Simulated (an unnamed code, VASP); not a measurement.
**Two plane-wave programs on SnSe2**

```
Sn Se
1.0
     3.83519    0.00000    0.00000
    -1.91760    3.32137    0.00000
     0.00000    0.00000   30.06503
Sn Se
1 2
Direct
  0.00000 0.00000 0.29935
  0.33333 0.66667 0.35169
  0.66667 0.33333 0.24701
```

Alike in both runs: task single point; functional PBE; k mesh 6 × 6 × 1; occupations fermi-dirac, width 0.02 eV; non-collinear spin, spin-orbit coupling.

```csv
,VASP,unnamed code
version,VASP 6.6.1,unnamed code
potentials or method,"VASP PAW PBE potentials, release 64 (Sn_d, Se)","plane waves, PAW"
plane-wave cutoff (eV),520,420
valence electrons in the cell,26,46
```

```csv
,VASP,unnamed code,unnamed code less VASP
net moment per atom (μB),0.00,0.00,0.000
```

VASP's potentials hold 26 valence electrons a cell and the unnamed code's 46, so a difference there can come from the potentials and not from the codes. The unnamed code's warnings: optics gap not shown off mesh.

Time and hardware:

- unnamed code: 171 s of wall time on 4 threads of an Arm Neoverse N1, started by `dft run input.yaml --threads 4 --pin off --max-ram 5529MiB --backend cpu --events-out ev --progress --plain --runs-dir out`.

Each run was timed once on a shared host, so it is rough. A time includes anything else that the run computed. The unnamed code was a development build.
